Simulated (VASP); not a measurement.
# Au (a cell with a defect) in VASP: single point with PBEsol

Aim: the single point of Au (a cell with a defect) with PBEsol.

Everything below comes from runs of VASP 6.6.1. Logs are shortened: lines on timing, memory, paths and dates and some standing lists are left out, and cuts for length are marked.

## Step 1: The cell of the first run

The cell holds a defect, 15 atoms: a = 7.203 Å, b = 7.203 Å, c = 7.203 Å, α = 109.47°, β = 109.47°, γ = 109.47°.

## Step 2: Single point, PBEsol

File INCAR:

```
ALGO = Normal ; EDIFF = 1E-6
ENCUT = 400 ; GGA = PS
GGA_COMPAT = False ; ISIF = 2
ISMEAR = 1 ; LASPH = True
LCHARG = False ; LREAL = False
LWAVE = False ; NBANDS = 96
NELM = 120 ; PREC = Accurate
SIGMA = 0.1
```

File KPOINTS:

```
k-points
0
Gamma
  3 3 3
```

File POSCAR:

```
Au
1.0
   -4.1583739400      4.1583739400      4.1583739400
    4.1583739400     -4.1583739400      4.1583739400
    4.1583739400      4.1583739400     -4.1583739400
Au
15
Direct
    0.0045224000      0.0076387000      0.0037653600
    0.0049416900      0.2541475400      0.7580479400
    0.0046324500      0.4999857100      0.4959880400
    0.0046773000      0.7460586600      0.2496998900
    0.2507224100      0.0000118700      0.7496864000
    0.2508018700      0.2539697200      0.4961386500
    0.2509492700      0.7464306500      0.0037543000
    0.4970271300     -0.0075812300      0.4960151700
    0.4968005000      0.2539479600      0.2497351200
    0.4972127400      0.5002115600      0.0038220200
    0.4969822500      0.7461811300      0.7423031600
    0.7508654900      0.0001157200      0.2501826000
    0.7583264300      0.2536587800      0.0036698100
    0.7508171200      0.4999153900      0.7498456200
    0.7432743400      0.7462843200      0.4962295900
```

Potentials or basis: VASP PAW PBE potentials, release 64 (Au).

Launch:

```
> cat potpaw_PBE.64/Au/POTCAR > POTCAR
> mpirun -np 1 vasp_std > vasp.out
```

OUTCAR:

```text
EDIFF = 1E-6
   ENCUT = 400
   GGA = PS
   ISIF = 2
   ISMEAR = 1
   LASPH = True
   LREAL = False
   NELM = 120
   PREC = Accurate

 ion  position               nearest neighbor table
   1  0.005  0.008  0.004-  13 2.89   2 2.89   9 2.90   6 2.90  12 2.94   5 2.94   4 2.99  15 2.99
                            11 2.99  14 2.99   7 2.99
   2  0.005  0.254  0.758-   1 2.89  13 2.89  10 2.89   7 2.90  14 2.94   5 2.94  12 2.99   6 2.99
                            15 2.99   3 2.99   8 2.99
   3  0.005  0.500  0.496-   6 2.89  13 2.90  11 2.90   4 2.90  12 2.94   5 2.94  14 2.99  15 2.99
                             7 2.99   9 2.99   2 2.99
   4  0.005  0.746  0.250-   7 2.89   8 2.90   3 2.90  13 2.90  14 2.94   5 2.94  10 2.99   1 2.99
                            12 2.99   6 2.99  15 2.99
   5  0.251  0.000  0.750-   2 2.94   8 2.94   4 2.94   3 2.94   9 2.94  11 2.94  10 2.94   1 2.94
                            15 2.98   6 2.98  13 2.99   7 2.99
   6  0.251  0.254  0.496-   3 2.89  11 2.89   1 2.90   9 2.90  12 2.94  14 2.94   5 2.98  10 2.99
                             8 2.99   2 2.99   4 2.99
   7  0.251  0.746  0.004-   4 2.89   8 2.89   2 2.90  10 2.90  12 2.94  14 2.94  11 2.99   9 2.99
                             5 2.99   1 2.99   3 2.99
   8  0.497  0.992  0.496-   7 2.89   4 2.90  15 2.90  11 2.90  12 2.94   5 2.94  14 2.98  13 2.99
                             6 2.99   9 2.99   2 2.99
   9  0.497  0.254  0.250-  10 2.89   1 2.90  15 2.90   6 2.90   5 2.94  14 2.94   7 2.99  13 2.99
                            12 2.99   8 2.99   3 2.99
  10  0.497  0.500  0.004-   9 2.89   2 2.89  15 2.90   7 2.90  12 2.94   5 2.94  14 2.98   4 2.99
                            11 2.99  13 2.99   6 2.99
  11  0.497  0.746  0.742-   6 2.89   3 2.90  15 2.90   8 2.90   5 2.94  14 2.94  13 2.99   7 2.99
                            10 2.99   1 2.99  12 2.99
  12  0.751  0.000  0.250-   8 2.94   3 2.94  15 2.94  10 2.94   7 2.94   6 2.94  13 2.94   1 2.94
                             2 2.99   4 2.99  11 2.99   9 2.99
  13  0.758  0.254  0.004-   1 2.89   2 2.89   3 2.90   4 2.90  12 2.94  14 2.94  11 2.99   5 2.99
                             9 2.99   8 2.99  10 2.99
  14  0.751  0.500  0.750-   4 2.94   2 2.94  15 2.94   6 2.94  13 2.94  11 2.94   9 2.94   7 2.94
                             8 2.98  10 2.98   3 2.99   1 2.99
  15  0.743  0.746  0.496-   9 2.90  11 2.90   8 2.90  10 2.90  12 2.94  14 2.94   5 2.98   1 2.99
                             3 2.99   2 2.99   4 2.99

  LATTYP: Found a body centered cubic cell.
 ALAT       =     8.3167478800

  Lattice vectors:

 A1 = (  -4.1583739400,   4.1583739400,   4.1583739400)
 A2 = (   4.1583739400,  -4.1583739400,   4.1583739400)
 A3 = (   4.1583739400,   4.1583739400,  -4.1583739400)

Analysis of symmetry for initial positions (statically):
=====================================================================
 Subroutine PRICEL returns:
 Original cell was already a primitive cell.

 Routine SETGRP: Setting up the symmetry group for a
 body centered cubic supercell.

 Subroutine GETGRP returns: Found  1 space group operations
 (whereof  1 operations were pure point group operations)
 out of a pool of 48 trial point group operations.

The static configuration has the point symmetry C_1 .

Analysis of symmetry for dynamics (positions and initial velocities):
=====================================================================
 Subroutine PRICEL returns:
 Original cell was already a primitive cell.

 Routine SETGRP: Setting up the symmetry group for a
 body centered cubic supercell.

 Subroutine GETGRP returns: Found  1 space group operations
 (whereof  1 operations were pure point group operations)
 out of a pool of 48 trial point group operations.

The dynamic configuration has the point symmetry C_1 .

 Subroutine INISYM returns: Found  1 space group operations
 (whereof  1 operations are pure point group operations),
 and found     1 'primitive' translations

----------------------------------------------------------------------------------------

                                     Primitive cell

  volume of cell :     287.6276

  direct lattice vectors                    reciprocal lattice vectors
    -4.158373940  4.158373940  4.158373940     0.000000000  0.120239307  0.120239307
     4.158373940 -4.158373940  4.158373940     0.120239307  0.000000000  0.120239307
     4.158373940  4.158373940 -4.158373940     0.120239307  0.120239307  0.000000000

  length of vectors
     7.202514941  7.202514941  7.202514941     0.170044058  0.170044058  0.170044058

  position of ions in fractional coordinates (direct lattice)
     0.004522400  0.007638700  0.003765360
     0.004941690  0.254147540  0.758047940
     0.004632450  0.499985710  0.495988040
     0.004677300  0.746058660  0.249699890
     0.250722410  0.000011870  0.749686400
     0.250801870  0.253969720  0.496138650
     0.250949270  0.746430650  0.003754300
     0.497027130  0.992418770  0.496015170
     0.496800500  0.253947960  0.249735120
     0.497212740  0.500211560  0.003822020
     0.496982250  0.746181130  0.742303160
     0.750865490  0.000115720  0.250182600
     0.758326430  0.253658780  0.003669810
     0.750817120  0.499915390  0.749845620
     0.743274340  0.746284320  0.496229590

  ion indices of the primitive-cell ions
   primitive index   ion index
                 1           1
                 2           2
                 3           3
                 4           4
                 5           5
                 6           6
                 7           7
                 8           8
                 9           9
                10          10
                11          11
                12          12
                13          13
                14          14
                15          15

----------------------------------------------------------------------------------------

 KPOINTS: k-points

Automatic generation of k-mesh.
 Grid dimensions read from file:
 generate k-points for:    3    3    3

 Generating k-lattice:

  Cartesian coordinates                     Fractional coordinates (reciprocal lattice)
     0.000000000  0.040079769  0.040079769     0.333333333  0.000000000  0.000000000
     0.040079769  0.000000000  0.040079769     0.000000000  0.333333333  0.000000000
     0.040079769  0.040079769  0.000000000     0.000000000  0.000000000  0.333333333

  Length of vectors
     0.056681353  0.056681353  0.056681353

  Shift w.r.t. Gamma in fractional coordinates (k-lattice)
     0.000000000  0.000000000  0.000000000

 Subroutine IBZKPT returns following result:
 ===========================================

 Found     14 irreducible k-points:

 Following reciprocal coordinates:
            Coordinates               Weight
  0.000000  0.000000  0.000000      1.000000
  0.333333  0.000000  0.000000      2.000000
  0.000000  0.333333  0.000000      2.000000
  0.000000  0.000000  0.333333      2.000000
  0.333333  0.000000 -0.333333      2.000000
  0.333333 -0.333333  0.000000      2.000000
  0.000000  0.333333 -0.333333      2.000000
  0.333333  0.333333  0.000000      2.000000
  0.000000  0.333333  0.333333      2.000000
  0.333333  0.000000  0.333333      2.000000
 -0.333333 -0.333333 -0.333333      2.000000
 -0.333333  0.333333  0.333333      2.000000
  0.333333 -0.333333  0.333333      2.000000
  0.333333  0.333333 -0.333333      2.000000
   k-points           NKPTS =     14   k-points in BZ     NKDIM =     14   number of bands    NBANDS=     96
   number of dos      NEDOS =    301   number of ions     NIONS =     15
   total plane-waves  NPLWV = 110592
   dimension x,y,z NGX =    48 NGY =   48 NGZ =   48
   dimension x,y,z NGXF=    96 NGYF=   96 NGZF=   96
   ions per type =              15
   NGX,Y,Z   is equivalent  to a cutoff of  11.08, 11.08, 11.08 a.u.
   NGXF,Y,Z  is equivalent  to a cutoff of  22.16, 22.16, 22.16 a.u.
 SYSTEM =  unknown system
   PREC   = accura    normal or accurate (medium, high low for compatibility)
   ISTART =      0    job   : 0-new  1-cont  2-samecut
   ICHARG =      2    charge: 1-file 2-atom 10-const
   ISPIN  =      1    spin polarized calculation?
   LNONCOLLINEAR =      F non collinear calculations
   LSORBIT =      F    spin-orbit coupling
   LASPH  =      T    aspherical Exc in radial PAW
   ENCUT  =  400.0 eV  29.40 Ry    5.42 a.u.  11.75 11.75 11.75*2*pi/ulx,y,z
   NELM   =    120;   NELMIN=  2; NELMDL= -5     # of ELM steps
   EDIFF  = 0.1E-05   stopping-criterion for ELM
   LREAL  =      F    real-space projection
   EDIFFG = 0.1E-04   stopping-criterion for IOM
   NSW    =      0    number of steps for IOM
   IBRION =     -1    ionic relax: 0-MD 1-quasi-New 2-CG
   NFREE  =      0    steps in history (QN), initial steepest desc. (CG)
   ISIF   =      2    stress and relaxation
   ISYM   =      2    0-nonsym 1-usesym 2-fastsym
   POTIM  = 0.5000    time-step for ionic-motion
   TEBEG  =    0.0;   TEEND  =   0.0 temperature during run
   PSTRESS=    0.0 pullay stress
   NELECT =     165.0000    total number of electrons
   NUPDOWN=      -1.0000    fix difference up-down
   EMIN   =  10.00;   EMAX   =-10.00  energy-range for DOS
   EFERMI =   0.00;   METHOD = LEGACY
   ISMEAR =     1;   SIGMA  =   0.10  broadening in eV -4-tet -1-fermi 0-gaus
   EFERMI_NEDOS =   21; number of points for ismear=-14 and -15
   IALGO  =     38    algorithm
   IMIX   =      4    mixing-type and parameters
     AMIX     =   0.40;   BMIX     =  1.00
     AMIX_MAG =   1.60;   BMIX_MAG =  1.00
  volume/ion in A,a.u.               =      19.18       129.40
  Fermi-wavevector in a.u.,A,eV,Ry     =   1.360273  2.570542 25.175424  1.850341
  Thomas-Fermi vector in A             =   2.486949
   LORBIT       =      0    0 simple, 1 ext, 2 COOP (PROOUT), +10 PAW based schemes
   GGA     = PS    functional components
   LHFCALC =     F    Hartree Fock is set to
   AEXX    =    0.0000 exact exchange contribution
   IVDW    =     0    specifies the selected vdW correction
   LEPSILON=     F    determine dielectric tensor
   LRPA    =     F    only Hartree local field effects (RPA)
 non-spin polarized calculation
 Methfessel and Paxton  Order N= 1 SIGMA  =   0.10
  energy-cutoff  :      400.00
  volume of cell :      287.63
 maximum number of plane-waves:      5242
   NGX = 23   NGY = 23   NGZ = 23

 number of electron     165.0000009 magnetization

 Free energy of the ion-electron system (eV)
  ---------------------------------------------------
  ext. energy  EPLUGINS =         0.00000000
  ---------------------------------------------------
  free energy    TOTEN  =       -57.25149427 eV

  energy without entropy =      -57.23076356  energy(sigma->0) =      -57.24458404

 E-fermi :   7.3625     XC(G=0): -12.1282

 val. band max:        7.3461905196   @ k =   0.0000   0.3333  -0.3333
 cond. band min:       7.4983735181   @ k =   0.0000   0.0000   0.3333
 fundamental gap:      0.1521829985
 Fermi energy:         7.3624975987

 k-point     1 :       0.0000    0.0000    0.0000
  band No.  band energies     occupation
      1      -1.4729      2.00000
      2       1.0127      2.00000
      3       1.2958      2.00000
      4       1.2968      2.00000
      5       1.4013      2.00000
      6       1.4014      2.00000
[... 1347 lines left out ...]
     93      11.6407      0.00000
     94      11.8914      0.00000
 [bands above 94 left out]

------------------------ aborting loop because EDIFF is reached ----------------------------------------

  FORCE on cell =-STRESS in cart. coord.  units (eV):
  Direction    XX          YY          ZZ          XY          YZ          ZX
  --------------------------------------------------------------------------------------
  -------------------------------------------------------------------------------------
  Total      -19.5410941    -19.5447901    -19.5549894     -0.0005654      0.0007811      0.0001081
  in kB     -108.8501033   -108.8706913   -108.9275048     -0.0031494      0.0043512      0.0006022
  external PRESSURE =    -108.8827664 kB  Pullay stress =       0.0000000 kB

 VOLUME and BASIS-vectors are now :
 -----------------------------------------------------------------------------
  energy-cutoff  :      400.00
  volume of cell :      287.63
      direct lattice vectors                 reciprocal lattice vectors
    -4.158373940  4.158373940  4.158373940     0.000000000  0.120239307  0.120239307
     4.158373940 -4.158373940  4.158373940     0.120239307  0.000000000  0.120239307
     4.158373940  4.158373940 -4.158373940     0.120239307  0.120239307  0.000000000

 POSITION                                       TOTAL-FORCE (eV/Angst)
 -----------------------------------------------------------------------------------
      0.02862      0.00270      0.03491        -0.053786      0.001450     -0.052577
      4.18854      2.11596     -2.07486        -0.055916     -0.056117      0.000411
      4.12237      0.00264      0.03589         0.055030     -0.000540     -0.053919
      4.12129     -2.04460      2.08350         0.056115     -0.052060     -0.000868
      2.07493      4.16002     -2.07483         0.000602      0.001106     -0.000370
      2.07630      2.04996      0.03590        -0.002646      0.053777     -0.053896
      2.07601     -2.04479      4.13187        -0.001577     -0.053782      0.052272
      4.12264      0.00259      4.13106         0.054448      0.001452      0.051812
      0.02862      2.04836      2.08340        -0.052598      0.055992     -0.000411
      0.02836      0.00342      4.13177        -0.052680     -0.000780      0.051594
      4.12304      2.05051      2.08276         0.052956      0.051570      0.002067
     -2.08155      4.16225      2.08251        -0.000746      0.000020      0.002079
     -2.08334      2.11386      4.19295         0.001952     -0.053372     -0.052682
      2.07480      4.16148      2.08287        -0.000636     -0.001215      0.001317
      2.07602      2.05099      4.13063        -0.000520      0.052499      0.053172
 -----------------------------------------------------------------------------------
    total drift:                                0.000070     -0.000074     -0.000120

  FREE ENERGIE OF THE ION-ELECTRON SYSTEM (eV)
  ---------------------------------------------------
  free  energy   TOTEN  =       -57.2514942737 eV

  energy  without entropy=      -57.2307635614  energy(sigma->0) =      -57.24458404
```

It took 6.2 min on 1 thread of Oxide Virtual Turin-like, shared host; peak memory 0.38 GiB.

Results:

```yaml
Free_energy: -57.2515 eV
Pressure: -10.9 GPa
Largest_force: 0.079 eV/Å
Band_gap_on_the_k_mesh: zero (an odd number of electrons rules out a gap without spin polarisation)
```

Forces in eV/Å, atoms in the order of the input:
```
Au  -0.054  0.001 -0.053
Au  -0.056 -0.056  0.000
Au   0.055 -0.001 -0.054
Au   0.056 -0.052 -0.001
Au   0.001  0.001  0.000
Au  -0.003  0.054 -0.054
Au  -0.002 -0.054  0.052
Au   0.054  0.001  0.052
Au  -0.053  0.056  0.000
Au  -0.053 -0.001  0.052
Au   0.053  0.052  0.002
Au  -0.001  0.000  0.002
Au   0.002 -0.053 -0.053
Au  -0.001 -0.001  0.001
Au  -0.001  0.052  0.053
```

Caveat: the PAW data sets were made with another functional, which shifts forces and pressure a little; spin-orbit coupling is left out, which moves the levels of the heavy elements.

The gap in the log of VASP goes by the Fermi energy; the results here count the filled bands.